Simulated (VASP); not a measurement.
# CoO: single point with LDA+U

Crystal: CoO.

```
Co O
1.0
     2.57053    0.00000    2.57053
     0.00000    2.57053    2.57053
     0.00000    0.00000    5.14105
Co O
2 2
Direct
  0.00000 0.00000 0.00000
  0.00000 0.00000 0.50000
  0.50000 0.50000 0.75000
  0.50000 0.50000 0.25000
```

- Program: VASP 6.6.1
- Task: single point
- Functional: LDA
- Potentials or basis: VASP PAW LDA potentials, release 64 (Co, O)
- Cutoff: 600 eV
- k mesh: 7 × 7 × 7
- Occupations: gaussian, width 0.05 eV
- Spin: no spin polarisation
- Hubbard terms: Co d U = 1.0 eV
- Dipole correction: no
- Further INCAR settings: ALGO = Normal; EDIFF = 1e-06; NBANDS = 23

* Pressure: -25.5 GPa
* Band gap on the k mesh: zero (bands 15 and 16 overlap by 0.42 eV)

Levels at points of the mesh, in eV from the Fermi level:
```csv
k point,band 11,band 12,band 13,band 14,band 15,band 16,band 17,band 18,band 19,band 20
"(0.00, 0.00, 0.00)",-0.43,-0.43,-0.43,0.25,0.25,1.20,1.20,1.20,1.60,7.34
```

Eigenvalues of the final occupation matrices:
```csv
site,spin,trace,eigenvalues
site 1 d,1,3.70,0.70 0.70 0.70 0.80 0.80
site 1 d,2,3.70,0.70 0.70 0.70 0.80 0.80
site 2 d,1,3.70,0.70 0.70 0.70 0.80 0.80
site 2 d,2,3.70,0.70 0.70 0.70 0.80 0.80
```

Run time: 53 s on 1 thread of Intel(R) Xeon(R) Processor (Emerald Rapids) (shared host), peak memory 0.16 GiB.

Caveat: the cell stands under tension; the run has no spin polarisation; U without spin polarisation on a metal has little footing. Spin polarisation is off, so any magnetic state and its effect on volume and gap are missing.
